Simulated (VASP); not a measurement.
# Fe (Im-3m) in VASP: single point with LDA

Aim: the single point of Fe with LDA.

Program: VASP 6.6.1. These are calculated values, not measurements. Logs are shortened: lines on timing, memory, paths and dates and some standing lists are left out, and cuts for length are marked.

## 1. The cell of the first run

It takes space group Im-3m (No. 229, cubic). The conventional cell has a = 2.701 Å, b = 2.701 Å, c = 2.701 Å, α = 90.00°, β = 90.00°, γ = 90.00°. Within 3.1 Å of Fe (site symmetry m-3m) lie 14 Fe at 2.34 to 2.70 Å.

## 2. Single point, LDA

Contents of INCAR:

```
  ALGO = Normal
  EDIFF = 1E-7
  ENCUT = 520
  ISIF = 2
  ISMEAR = -1
  LASPH = True
  LCHARG = False
  LREAL = False
  LWAVE = False
  NBANDS = 10
  NELM = 60
  PREC = Accurate
  SIGMA = 0.13605693000000002
```

Contents of KPOINTS:

```
k-points
0
Gamma
  17 17 17
```

Contents of POSCAR:

```
Fe
1.0
   -1.3502971454      1.3502971454      1.3502971454
    1.3502971454     -1.3502971454      1.3502971454
    1.3502971454      1.3502971454     -1.3502971454
Fe
1
Direct
    0.0000000000      0.0000000000      0.0000000000
```

Potentials or basis: VASP PAW LDA potentials, release 64 (Fe).

On the command line:

```bash
> cat potpaw_LDA.64/Fe/POTCAR > POTCAR
> mpirun -np 1 vasp_std > vasp.out
```

OUTCAR:

```text
EDIFF = 1E-7
   ENCUT = 520
   ISIF = 2
   ISMEAR = -1
   LASPH = True
   LREAL = False
   NELM = 60
   PREC = Accurate

 ion  position               nearest neighbor table
   1  0.000  0.000  0.000-

  LATTYP: Found a body centered cubic cell.
 ALAT       =     2.7005942908

  Lattice vectors:

 A1 = (  -1.3502971454,   1.3502971454,   1.3502971454)
 A2 = (   1.3502971454,  -1.3502971454,   1.3502971454)
 A3 = (   1.3502971454,   1.3502971454,  -1.3502971454)

Analysis of symmetry for initial positions (statically):
=====================================================================
 Subroutine PRICEL returns:
 Original cell was already a primitive cell.

 Routine SETGRP: Setting up the symmetry group for a
 body centered cubic supercell.

 Subroutine GETGRP returns: Found 48 space group operations
 (whereof 48 operations were pure point group operations)
 out of a pool of 48 trial point group operations.

The static configuration has the point symmetry O_h .

Analysis of symmetry for dynamics (positions and initial velocities):
=====================================================================
 Subroutine PRICEL returns:
 Original cell was already a primitive cell.

 Routine SETGRP: Setting up the symmetry group for a
 body centered cubic supercell.

 Subroutine GETGRP returns: Found 48 space group operations
 (whereof 48 operations were pure point group operations)
 out of a pool of 48 trial point group operations.

The dynamic configuration has the point symmetry O_h .

 Subroutine INISYM returns: Found 48 space group operations
 (whereof 48 operations are pure point group operations),
 and found     1 'primitive' translations

----------------------------------------------------------------------------------------

                                     Primitive cell

  volume of cell :       9.8480

  direct lattice vectors                    reciprocal lattice vectors
    -1.350297145  1.350297145  1.350297145     0.000000000  0.370288867  0.370288867
     1.350297145 -1.350297145  1.350297145     0.370288867  0.000000000  0.370288867
     1.350297145  1.350297145 -1.350297145     0.370288867  0.370288867  0.000000000

  length of vectors
     2.338783261  2.338783261  2.338783261     0.523667538  0.523667538  0.523667538

  position of ions in fractional coordinates (direct lattice)
     0.000000000  0.000000000  0.000000000

  ion indices of the primitive-cell ions
   primitive index   ion index
                 1           1

----------------------------------------------------------------------------------------

 KPOINTS: k-points

Automatic generation of k-mesh.
 Grid dimensions read from file:
 generate k-points for:   17   17   17

 Generating k-lattice:

  Cartesian coordinates                     Fractional coordinates (reciprocal lattice)
     0.000000000  0.021781698  0.021781698     0.058823529  0.000000000  0.000000000
     0.021781698  0.000000000  0.021781698     0.000000000  0.058823529  0.000000000
     0.021781698  0.021781698  0.000000000     0.000000000  0.000000000  0.058823529

  Length of vectors
     0.030803973  0.030803973  0.030803973

  Shift w.r.t. Gamma in fractional coordinates (k-lattice)
     0.000000000  0.000000000  0.000000000

 Subroutine IBZKPT returns following result:
 ===========================================

 Found    165 irreducible k-points:

 Following reciprocal coordinates:
            Coordinates               Weight
  0.000000  0.000000  0.000000      1.000000
  0.058824  0.000000  0.000000     12.000000
  0.117647  0.000000  0.000000     12.000000
  0.176471  0.000000  0.000000     12.000000
  0.235294  0.000000  0.000000     12.000000
  0.294118  0.000000  0.000000     12.000000
[... 16 lines left out ...]
  0.411765  0.117647  0.000000     48.000000
  0.176471  0.176471  0.000000     24.000000
 [... further k-points ...]
   k-points           NKPTS =    165   k-points in BZ     NKDIM =    165   number of bands    NBANDS=     10
   number of dos      NEDOS =    301   number of ions     NIONS =      1
   total plane-waves  NPLWV =   5832
   dimension x,y,z NGX =    18 NGY =   18 NGZ =   18
   dimension x,y,z NGXF=    36 NGYF=   36 NGZF=   36
   ions per type =               1
   NGX,Y,Z   is equivalent  to a cutoff of  12.79, 12.79, 12.79 a.u.
   NGXF,Y,Z  is equivalent  to a cutoff of  25.59, 25.59, 25.59 a.u.
 SYSTEM =  unknown system
   PREC   = accura    normal or accurate (medium, high low for compatibility)
   ISTART =      0    job   : 0-new  1-cont  2-samecut
   ICHARG =      2    charge: 1-file 2-atom 10-const
   ISPIN  =      1    spin polarized calculation?
   LNONCOLLINEAR =      F non collinear calculations
   LSORBIT =      F    spin-orbit coupling
   LASPH  =      T    aspherical Exc in radial PAW
   ENCUT  =  520.0 eV  38.22 Ry    6.18 a.u.   4.35  4.35  4.35*2*pi/ulx,y,z
   NELM   =     60;   NELMIN=  2; NELMDL= -5     # of ELM steps
   EDIFF  = 0.1E-06   stopping-criterion for ELM
   LREAL  =      F    real-space projection
   EDIFFG = 0.1E-05   stopping-criterion for IOM
   NSW    =      0    number of steps for IOM
   IBRION =     -1    ionic relax: 0-MD 1-quasi-New 2-CG
   NFREE  =      0    steps in history (QN), initial steepest desc. (CG)
   ISIF   =      2    stress and relaxation
   ISYM   =      2    0-nonsym 1-usesym 2-fastsym
   POTIM  = 0.5000    time-step for ionic-motion
   TEBEG  =    0.0;   TEEND  =   0.0 temperature during run
   PSTRESS=    0.0 pullay stress
   NELECT =       8.0000    total number of electrons
   NUPDOWN=      -1.0000    fix difference up-down
   EMIN   =  10.00;   EMAX   =-10.00  energy-range for DOS
   EFERMI =   0.00;   METHOD = LEGACY
   ISMEAR =    -1;   SIGMA  =   0.14  broadening in eV -4-tet -1-fermi 0-gaus
   EFERMI_NEDOS =   21; number of points for ismear=-14 and -15
   IALGO  =     38    algorithm
   IMIX   =      4    mixing-type and parameters
     AMIX     =   0.40;   BMIX     =  1.00
     AMIX_MAG =   1.60;   BMIX_MAG =  1.00
  volume/ion in A,a.u.               =       9.85        66.46
  Fermi-wavevector in a.u.,A,eV,Ry     =   1.527527  2.886607 31.746989  2.333338
  Thomas-Fermi vector in A             =   2.635411
   LORBIT       =      0    0 simple, 1 ext, 2 COOP (PROOUT), +10 PAW based schemes
   GGA     = CA    functional components
   LHFCALC =     F    Hartree Fock is set to
   AEXX    =    0.0000 exact exchange contribution
   IVDW    =     0    specifies the selected vdW correction
   LEPSILON=     F    determine dielectric tensor
   LRPA    =     F    only Hartree local field effects (RPA)
 non-spin polarized calculation
  energy-cutoff  :      520.00
  volume of cell :        9.85
 maximum number of plane-waves:       273
 NGX is ok and might be reduce to    18
   NGX =  9   NGY =  9   NGZ =  9

 number of electron       8.0000002 magnetization

 Free energy of the ion-electron system (eV)
  ---------------------------------------------------
  ext. energy  EPLUGINS =         0.00000000
  ---------------------------------------------------
  free energy    TOTEN  =        -9.06894952 eV

  energy without entropy =       -8.89561568  energy(sigma->0) =       -8.98228260

 E-fermi :   7.3201     XC(G=0): -14.2690

 val. band max:        7.3155127341   @ k =  -0.2941   0.2941   0.2941
 cond. band min:       7.3206237874   @ k =   0.1176   0.0588  -0.0000
 fundamental gap:      0.0051110533
 Fermi energy:         7.3200537171

 k-point     1 :       0.0000    0.0000    0.0000
  band No.  band energies     occupation
      1      -1.8945      2.00000
      2       5.3680      2.00000
      3       5.3680      2.00000
      4       5.3680      2.00000
      5       7.2645      1.20142
      6       7.2645      1.20142
      7      33.6702      0.00000
      8      33.6702      0.00000
      9      33.6702      0.00000
     10      39.9242      0.00000

 k-point     2 :       0.0588    0.0000    0.0000
  band No.  band energies     occupation
      1      -1.7331      2.00000
      2       5.3151      2.00000
      3       5.3619      2.00000
      4       5.4666      2.00000
      5       7.2081      1.38964
      6       7.2687      1.18652
      7      32.8508      0.00000
      8      33.5059      0.00000
      9      33.6434      0.00000
     10      39.4497      0.00000

 k-point     3 :       0.1176    0.0000    0.0000
  band No.  band energies     occupation
      1      -1.2619      2.00000
      2       5.1654      2.00000
      3       5.3280      2.00000
      4       5.7543      1.99998
      5       7.0783      1.71056
      6       7.2827      1.13646
      7      30.9123      0.00000
      8      32.8833      0.00000
      9      33.5745      0.00000
     10      39.0382      0.00000

 k-point     4 :       0.1765    0.0000    0.0000
  band No.  band energies     occupation
      1      -0.5246      2.00000
      2       4.9440      2.00000
      3       5.2408      2.00000
      4       6.2071      1.99944
      5       6.9703      1.85786
      6       7.3094      1.03907
      7      28.4341      0.00000
      8      31.7647      0.00000
      9      33.4877      0.00000
     10      36.9932      0.00000

 k-point     5 :       0.2353    0.0000    0.0000
  band No.  band energies     occupation
      1       0.3811      2.00000
      2       4.6853      2.00000
      3       5.1464      2.00000
      4       6.7833      1.96205
      5       6.9586      1.86888
      6       7.3507      0.88786
      7      25.7200      0.00000
      8      30.4331      0.00000
      9      33.4035      0.00000
     10      34.9964      0.00000

 k-point     6 :       0.2941    0.0000    0.0000
  band No.  band energies     occupation
      1       1.2531      2.00000
      2       4.4261      2.00000
      3       5.2508      2.00000
      4       7.0370      1.77790
      5       7.4043      0.69976
      6       7.4212      0.64460
      7      22.9766      0.00000
      8      29.1609      0.00000
      9      33.2103      0.00000
     10      33.3334      0.00000
[... 183 lines left out ...]
 k-point    21 :       0.2941    0.1176    0.0000
  band No.  band energies     occupation
      1       2.1838      2.00000
      2       4.2228      2.00000
      3       5.1859      2.00000
      4       7.0379      1.77669
      5       7.6166      0.20319
      6       8.7911      0.00004
      7      20.5919      0.00000
      8      25.8778      0.00000
      9      30.2221      0.00000
     10      34.7096      0.00000

 k-point    22 :       0.3529    0.1176    0.0000
  band No.  band energies     occupation
      1       2.3466      2.00000
      2       4.0773      2.00000
      3       5.7648      1.99998
      4       7.1644      1.51671
      5       7.7570      0.07746
      6       9.6581      0.00000
      7      18.3160      0.00000
      8      25.2360      0.00000
      9      29.3385      0.00000
     10      34.6983      0.00000

 k-point    23 :       0.4118    0.1176    0.0000
  band No.  band energies     occupation
      1       2.3537      2.00000
      2       4.0025      2.00000
      3       6.1609      1.99960
      4       7.2097      1.38465
      5       7.9178      0.02442
      6      10.3799      0.00000
      7      16.8077      0.00000
      8      24.8976      0.00000
      9      28.8750      0.00000
     10      34.6905      0.00000

 k-point    24 :       0.1765    0.1765    0.0000
  band No.  band energies     occupation
      1       1.6299      2.00000
      2       4.4985      2.00000
      3       4.6599      2.00000
      4       6.8277      1.94777
      5       7.5279      0.35660
      6       8.0182      0.01174
      7      24.3927      0.00000
      8      25.5624      0.00000
      9      31.5481      0.00000
     10      34.9723      0.00000

 [... further k-points ...]

------------------------ aborting loop because EDIFF is reached ----------------------------------------

  FORCE on cell =-STRESS in cart. coord.  units (eV):
  Direction    XX          YY          ZZ          XY          YZ          ZX
  --------------------------------------------------------------------------------------
  -------------------------------------------------------------------------------------
  Total        0.0250005      0.0250005      0.0250005      0.0000000      0.0000000      0.0000000
  in kB        4.0673489      4.0673489      4.0673489      0.0000000      0.0000000      0.0000000
  external PRESSURE =       4.0673489 kB  Pullay stress =       0.0000000 kB

 VOLUME and BASIS-vectors are now :
 -----------------------------------------------------------------------------
  energy-cutoff  :      520.00
  volume of cell :        9.85
      direct lattice vectors                 reciprocal lattice vectors
    -1.350297145  1.350297145  1.350297145     0.000000000  0.370288867  0.370288867
     1.350297145 -1.350297145  1.350297145     0.370288867  0.000000000  0.370288867
     1.350297145  1.350297145 -1.350297145     0.370288867  0.370288867  0.000000000

 POSITION                                       TOTAL-FORCE (eV/Angst)
 -----------------------------------------------------------------------------------
      0.00000      0.00000      0.00000        -0.000000     -0.000000     -0.000000
 -----------------------------------------------------------------------------------
    total drift:                                0.000000     -0.000000     -0.000000

  FREE ENERGIE OF THE ION-ELECTRON SYSTEM (eV)
  ---------------------------------------------------
  free  energy   TOTEN  =        -9.0689495232 eV

  energy  without entropy=       -8.8956156764  energy(sigma->0) =       -8.98228260
```

It used 9 s of CPU time on 1 thread of Intel Xeon 6975P-C, with other jobs on the host.

Results:

| Property | Result |
| --- | --- |
| Free energy | -9.0689 eV |
| Pressure | 0.4 GPa |
| Band gap on the k mesh | zero (band 4 reaches 8.42 eV, above the bottom of band 5 at 6.20 eV) |

Levels at points of the mesh, in eV from the Fermi level:
| k point | band 2 | band 3 | band 4 | band 5 | band 6 | band 7 |
| --- | --- | --- | --- | --- | --- | --- |
| (0.00, 0.00, 0.00) | -1.95 | -1.95 | -1.95 | -0.06 | -0.06 | 26.35 |

Caveat: the run has no spin polarisation.
